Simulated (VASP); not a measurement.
Input of a VASP 6.6.1 run:

INCAR

```
SYSTEM = GaCo
PREC     = Accurate       ! precision mode
ENCUT    = 520            ! plane-wave cutoff, eV
EDIFF    = 1E-6           ! SCF threshold, eV
ISMEAR   = 0              ! smearing method
SIGMA    = 0.15           ! smearing width, eV
LREAL    = .False.        ! projectors in reciprocal space
LASPH    = .True.         ! aspherical terms in the spheres
NELM     = 80             ! most SCF steps
ALGO     = Fast           ! electronic algorithm
ISIF     = 2              ! what is computed and relaxed
LWAVE    = .False.        ! write WAVECAR
LCHARG   = .False.        ! write CHGCAR
GGA      = PS             ! functional
NBANDS   = 18             ! bands
```

Contents of KPOINTS:

```
Automatic mesh
0
Gamma
  16 16 16
  0 0 0
```

POSCAR

```
GaCo
1.0
    2.9984240000      0.0000000000      0.0000000000
    0.0000000000      2.9984240000      0.0000000000
    0.0000000000      0.0000000000      2.8831000000
Ga Co
1 1
Direct
    0.5000000000      0.5000000000      0.5000000000
    0.0000000000      0.0000000000      0.0000000000
```

Potentials or basis: VASP PAW PBE potentials, release 64 (Ga_d, Co).

Command:

```sh
$ cat potpaw_PBE.64/Ga_d/POTCAR potpaw_PBE.64/Co/POTCAR > POTCAR
$ mpirun -np 1 vasp_std > vasp.out
```

Task: Predict the pressure.

Result: -17.9 GPa.

Task: Estimate the band gap on the k mesh.

Result: Zero (bands 11 and 12 overlap by 1.38 eV).

Stress tensor (GPa, compression positive):
```
-18.80   0.00   0.00
  0.00 -18.80   0.00
  0.00   0.00 -16.06
```

Caveat: the cell differs from its parent crystal (strain +0.040 along x and y, +0.000 along z); the cell stands under tension; the PAW data sets were made with another functional, which shifts forces and pressure a little; the run has no spin polarisation. Spin polarisation is off, so any magnetic state and its effect on volume and gap are missing.

The PBEsol single point behind this (2 atoms in its input) needed 2.6 min of wall time on one MPI rank of AMD EPYC 7R13 (Zen 3). The host was shared with other jobs.
